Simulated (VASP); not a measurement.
# Ta2N (P-3m1) in VASP: further runs

The runs below take Ta2N through single point, with LDA.

Program: VASP 6.6.1. These are calculated values, not measurements. Logs are shortened: lines on timing, memory, paths and dates and some standing lists are left out, and cuts for length are marked.

**1. The cell of the first run**

Symmetry: P-3m1, No. 164, trigonal system. The conventional cell has a = 3.005 Å, b = 3.005 Å, c = 4.574 Å, α = 90.00°, β = 90.00°, γ = 120.00°. Within 3.1 Å of Ta (site symmetry 3m) lie 3 N at 2.09 Å and 12 Ta at 2.85 to 3.00 Å. N (site symmetry -3m) has 6 Ta at 2.09 Å within 2.8 Å.

**2. Single point, LDA (11.92 Å³/atom)**

Contents of INCAR:

```
SYSTEM = Ta2N
  ALGO = Normal
  EDIFF = 1E-7
  ENCUT = 520
  ISIF = 2
  ISMEAR = 0
  LASPH = .TRUE.
  LCHARG = .FALSE.
  LREAL = .FALSE.
  LWAVE = .FALSE.
  NBANDS = 20
  NELM = 60
  PREC = Accurate
  SIGMA = 0.15
```

Contents of KPOINTS:

```
k-points
0
G
  18 18 10
  0 0 0
```

Contents of POSCAR:

```
Ta2N
1.0
    3.0045312940      0.0000000000      0.0000000000
   -1.5022656470      2.6020004270      0.0000000000
    0.0000000000      0.0000000000      4.5737979888
Ta N
2 1
Direct
    0.6666666667      0.3333333333      0.7466885012
    0.3333333333      0.6666666667      0.2533114988
    0.0000000000      0.0000000000      0.0000000000
```

Potentials or basis: VASP PAW LDA potentials, release 64 (Ta_pv, N).

Command:

```console
$ cat potpaw_LDA.64/Ta_pv/POTCAR potpaw_LDA.64/N/POTCAR > POTCAR
$ mpirun -np 1 vasp_std > vasp.out
```

OUTCAR:

```text
SYSTEM = Ta2N
   EDIFF = 1E-7
   ENCUT = 520
   ISIF = 2
   ISMEAR = 0
   LASPH = .TRUE.
   LREAL = .FALSE.
   NELM = 60
   PREC = Accurate

 ion  position               nearest neighbor table
   1  0.667  0.333  0.747-   3 2.09   3 2.09   3 2.09   2 2.85   2 2.85   2 2.85   2 2.89   2 2.89
                             2 2.89
   2  0.333  0.667  0.253-   3 2.09   3 2.09   3 2.09   1 2.85   1 2.85   1 2.85   1 2.89   1 2.89
                             1 2.89
   3  0.000  0.000  0.000-   1 2.09   2 2.09   2 2.09   1 2.09   1 2.09   2 2.09

  LATTYP: Found a hexagonal cell.
 ALAT       =     3.0045312940
 C/A-ratio  =     1.5223000000

  Lattice vectors:

 A1 = (   3.0045312940,   0.0000000000,   0.0000000000)
 A2 = (  -1.5022656470,   2.6020004270,   0.0000000000)
 A3 = (   0.0000000000,   0.0000000000,   4.5737979888)

Analysis of symmetry for initial positions (statically):
=====================================================================
 Subroutine PRICEL returns:
 Original cell was already a primitive cell.

 Routine SETGRP: Setting up the symmetry group for a
 hexagonal supercell.

 Subroutine GETGRP returns: Found 12 space group operations
 (whereof 12 operations were pure point group operations)
 out of a pool of 24 trial point group operations.

The static configuration has the point symmetry D_3d.

Analysis of symmetry for dynamics (positions and initial velocities):
=====================================================================
 Subroutine PRICEL returns:
 Original cell was already a primitive cell.

 Routine SETGRP: Setting up the symmetry group for a
 hexagonal supercell.

 Subroutine GETGRP returns: Found 12 space group operations
 (whereof 12 operations were pure point group operations)
 out of a pool of 24 trial point group operations.

The dynamic configuration has the point symmetry D_3d.

 Subroutine INISYM returns: Found 12 space group operations
 (whereof 12 operations are pure point group operations),
 and found     1 'primitive' translations

----------------------------------------------------------------------------------------

                                     Primitive cell

  volume of cell :      35.7570

  direct lattice vectors                    reciprocal lattice vectors
     3.004531294  0.000000000  0.000000000     0.332830616  0.192159845  0.000000000
    -1.502265647  2.602000427  0.000000000     0.000000000  0.384319691  0.000000000
     0.000000000  0.000000000  4.573797989     0.000000000  0.000000000  0.218636678

  length of vectors
     3.004531294  3.004531294  4.573797989     0.384319691  0.384319691  0.218636678

  position of ions in fractional coordinates (direct lattice)
     0.666666667  0.333333333  0.746688501
     0.333333333  0.666666667  0.253311499
     0.000000000  0.000000000  0.000000000

  ion indices of the primitive-cell ions
   primitive index   ion index
                 1           1
                 2           2
                 3           3

----------------------------------------------------------------------------------------

 KPOINTS: k-points

Automatic generation of k-mesh.
 Grid dimensions read from file:
 generate k-points for:   18   18   10

 Generating k-lattice:

  Cartesian coordinates                     Fractional coordinates (reciprocal lattice)
     0.018490590  0.010675547  0.000000000     0.055555556  0.000000000  0.000000000
     0.000000000  0.021351094  0.000000000     0.000000000  0.055555556  0.000000000
     0.000000000  0.000000000  0.021863668     0.000000000  0.000000000  0.100000000

  Length of vectors
     0.021351094  0.021351094  0.021863668

  Shift w.r.t. Gamma in fractional coordinates (k-lattice)
     0.000000000  0.000000000  0.000000000

 Subroutine IBZKPT returns following result:
 ===========================================

 Found    330 irreducible k-points:

 Following reciprocal coordinates:
            Coordinates               Weight
  0.000000  0.000000  0.000000      1.000000
  0.055556  0.000000  0.000000      6.000000
  0.111111  0.000000  0.000000      6.000000
  0.166667  0.000000  0.000000      6.000000
  0.222222  0.000000  0.000000      6.000000
  0.277778  0.000000  0.000000      6.000000
[... 16 lines left out ...]
  0.333333  0.111111  0.000000     12.000000
  0.388889  0.111111  0.000000     12.000000
 [... further k-points ...]
   k-points           NKPTS =    330   k-points in BZ     NKDIM =    330   number of bands    NBANDS=     20
   number of dos      NEDOS =    301   number of ions     NIONS =      3
   total plane-waves  NPLWV =  20736
   dimension x,y,z NGX =    24 NGY =   24 NGZ =   36
   dimension x,y,z NGXF=    48 NGYF=   48 NGZF=   72
   ions per type =               2   1
   NGX,Y,Z   is equivalent  to a cutoff of  13.28, 13.28, 13.09 a.u.
   NGXF,Y,Z  is equivalent  to a cutoff of  26.56, 26.56, 26.17 a.u.
 SYSTEM =  Ta2N
   PREC   = accura    normal or accurate (medium, high low for compatibility)
   ISTART =      0    job   : 0-new  1-cont  2-samecut
   ICHARG =      2    charge: 1-file 2-atom 10-const
   ISPIN  =      1    spin polarized calculation?
   LNONCOLLINEAR =      F non collinear calculations
   LSORBIT =      F    spin-orbit coupling
   LASPH  =      T    aspherical Exc in radial PAW
   ENCUT  =  520.0 eV  38.22 Ry    6.18 a.u.   5.59  5.59  8.50*2*pi/ulx,y,z
   NELM   =     60;   NELMIN=  2; NELMDL= -5     # of ELM steps
   EDIFF  = 0.1E-06   stopping-criterion for ELM
   LREAL  =      F    real-space projection
   EDIFFG = 0.1E-05   stopping-criterion for IOM
   NSW    =      0    number of steps for IOM
   IBRION =     -1    ionic relax: 0-MD 1-quasi-New 2-CG
   NFREE  =      0    steps in history (QN), initial steepest desc. (CG)
   ISIF   =      2    stress and relaxation
   ISYM   =      2    0-nonsym 1-usesym 2-fastsym
   POTIM  = 0.5000    time-step for ionic-motion
   TEBEG  =    0.0;   TEEND  =   0.0 temperature during run
   PSTRESS=    0.0 pullay stress
   NELECT =      27.0000    total number of electrons
   NUPDOWN=      -1.0000    fix difference up-down
   EMIN   =  10.00;   EMAX   =-10.00  energy-range for DOS
   EFERMI =   0.00;   METHOD = LEGACY
   ISMEAR =     0;   SIGMA  =   0.15  broadening in eV -4-tet -1-fermi 0-gaus
   EFERMI_NEDOS =   21; number of points for ismear=-14 and -15
   IALGO  =     38    algorithm
   IMIX   =      4    mixing-type and parameters
     AMIX     =   0.40;   BMIX     =  1.00
     AMIX_MAG =   1.60;   BMIX_MAG =  1.00
  volume/ion in A,a.u.               =      11.92        80.43
  Fermi-wavevector in a.u.,A,eV,Ry     =   1.490765  2.817137 30.237302  2.222379
  Thomas-Fermi vector in A             =   2.603505
   LORBIT       =      0    0 simple, 1 ext, 2 COOP (PROOUT), +10 PAW based schemes
   GGA     = CA    functional components
   LHFCALC =     F    Hartree Fock is set to
   AEXX    =    0.0000 exact exchange contribution
   IVDW    =     0    specifies the selected vdW correction
   LEPSILON=     F    determine dielectric tensor
   LRPA    =     F    only Hartree local field effects (RPA)
 non-spin polarized calculation
 Gauss-broadening in eV      SIGMA  =   0.15
  energy-cutoff  :      520.00
  volume of cell :       35.76
 maximum number of plane-waves:      1002
 NGX is ok and might be reduce to    24

 number of electron      26.9999997 magnetization

 Free energy of the ion-electron system (eV)
  ---------------------------------------------------
  ext. energy  EPLUGINS =         0.00000000
  ---------------------------------------------------
  free energy    TOTEN  =       -37.32172027 eV

  energy without entropy =      -37.31030364  energy(sigma->0) =      -37.31601196

 E-fermi :   8.6100     XC(G=0): -13.7512

 val. band max:        8.6068518613   @ k =   0.0000   0.3333   0.3000
 cond. band min:       8.6114767779   @ k =   0.0000   0.3889   0.4000
 fundamental gap:      0.0046249166
 Fermi energy:         8.6100267152

 k-point     1 :       0.0000    0.0000    0.0000
  band No.  band energies     occupation
      1     -26.9726      2.00000
      2     -25.7957      2.00000
      3     -25.7957      2.00000
      4     -25.5769      2.00000
      5     -25.5769      2.00000
      6     -25.3548      2.00000
[... 12 lines left out ...]
     19      10.0273      0.00000
     20      14.7566      0.00000

 k-point     2 :       0.0556    0.0000    0.0000
  band No.  band energies     occupation
      1     -26.9581      2.00000
      2     -25.8247      2.00000
      3     -25.8072      2.00000
      4     -25.6062      2.00000
      5     -25.5778      2.00000
      6     -25.3614      2.00000
[... 12 lines left out ...]
     19      10.2927      0.00000
     20      14.8367      0.00000

 k-point     3 :       0.1111    0.0000    0.0000
  band No.  band energies     occupation
      1     -26.9154      2.00000
      2     -25.9087      2.00000
      3     -25.8390      2.00000
      4     -25.6882      2.00000
      5     -25.5815      2.00000
      6     -25.3813      2.00000
[... 12 lines left out ...]
     19      11.0747      0.00000
     20      14.8889      0.00000

 k-point     4 :       0.1667    0.0000    0.0000
  band No.  band energies     occupation
      1     -26.8473      2.00000
      2     -26.0377      2.00000
      3     -25.8848      2.00000
      4     -25.8080      2.00000
      5     -25.5898      2.00000
      6     -25.4149      2.00000
[... 429 lines left out ...]
 k-point    23 :       0.3333    0.1111    0.0000
  band No.  band energies     occupation
      1     -26.6532      2.00000
      2     -26.3815      2.00000
      3     -26.3136      2.00000
      4     -26.0952      2.00000
      5     -25.7239      2.00000
      6     -25.6904      2.00000
[... 12 lines left out ...]
     19      14.3616      0.00000
     20      14.5087      0.00000

 k-point    24 :       0.3889    0.1111    0.0000
  band No.  band energies     occupation
      1     -26.7239      2.00000
      2     -26.3706      2.00000
      3     -26.2737      2.00000
      4     -26.1427      2.00000
      5     -25.7618      2.00000
      6     -25.7328      2.00000
[... 12 lines left out ...]
     19      14.1472      0.00000
     20      14.4522      0.00000

 [... further k-points ...]

------------------------ aborting loop because EDIFF is reached ----------------------------------------

  FORCE on cell =-STRESS in cart. coord.  units (eV):
  Direction    XX          YY          ZZ          XY          YZ          ZX
  --------------------------------------------------------------------------------------
  -------------------------------------------------------------------------------------
  Total        7.0003938      7.0003938      8.7032499      0.0000000      0.0000000     -0.0000000
  in kB      313.6692745    313.6692745    389.9697864      0.0000000      0.0000000     -0.0000000
  external PRESSURE =     339.1027785 kB  Pullay stress =       0.0000000 kB

 VOLUME and BASIS-vectors are now :
 -----------------------------------------------------------------------------
  energy-cutoff  :      520.00
  volume of cell :       35.76
      direct lattice vectors                 reciprocal lattice vectors
     3.004531294  0.000000000  0.000000000     0.332830616  0.192159845  0.000000000
    -1.502265647  2.602000427  0.000000000     0.000000000  0.384319691  0.000000000
     0.000000000  0.000000000  4.573797989     0.000000000  0.000000000  0.218636678

 POSITION                                       TOTAL-FORCE (eV/Angst)
 -----------------------------------------------------------------------------------
      1.50227      0.86733      3.41520        -0.000000     -0.000000     -0.511666
     -0.00000      1.73467      1.15860         0.000000      0.000000      0.511666
      0.00000      0.00000      0.00000        -0.000000      0.000000      0.000000
 -----------------------------------------------------------------------------------
    total drift:                                0.000000     -0.000000      0.000000

  FREE ENERGIE OF THE ION-ELECTRON SYSTEM (eV)
  ---------------------------------------------------
  free  energy   TOTEN  =       -37.3217202674 eV

  energy  without entropy=      -37.3103036443  energy(sigma->0) =      -37.31601196
```

Wall time 2.2 min (1 thread of Intel Xeon Platinum 8259CL at 2.50GHz (Skylake/Cascade Lake), shared host); peak memory 0.31 GiB.

What came out:

| Item | Value |
| --- | --- |
| Free energy | -37.3217 eV |
| Pressure | 33.9 GPa |
| Largest force | 0.512 eV/Å |
| Band gap on the k mesh | zero (an odd number of electrons rules out a gap without spin polarisation) |

Forces in eV/Å, atoms in the order of the input:
```
Ta   0.000  0.000 -0.512
Ta   0.000  0.000  0.512
N    0.000  0.000  0.000
```

Levels at points of the mesh, in eV from the Fermi level:
| k point | band 9 | band 10 | band 11 | band 12 | band 13 | band 14 | band 15 | band 16 | band 17 | band 18 |
| --- | --- | --- | --- | --- | --- | --- | --- | --- | --- | --- |
| (0.00, 0.00, 0.00) | -6.90 | -6.90 | -4.53 | -0.49 | -0.29 | -0.29 | 0.10 | 0.10 | 0.43 | 1.42 |
| (0.50, 0.00, 0.00) | -7.11 | -6.90 | -5.24 | -2.68 | -1.19 | 2.06 | 2.56 | 4.31 | 4.72 | 4.98 |
| (0.00, 0.00, 0.50) | -7.14 | -7.14 | -2.88 | -2.41 | -1.48 | -1.48 | 2.26 | 2.75 | 2.75 | 2.77 |
| (0.50, 0.00, 0.50) | -7.20 | -6.72 | -3.63 | -2.04 | -1.95 | -0.02 | 0.82 | 3.66 | 3.95 | 4.65 |

Caveat: the stress differs along the axes, from 31 to 39 GPa; spin-orbit coupling is left out, which moves the levels of the heavy elements.

[end of part 1 of 2]

The gap in the log of VASP goes by the Fermi energy; the results here count the filled bands.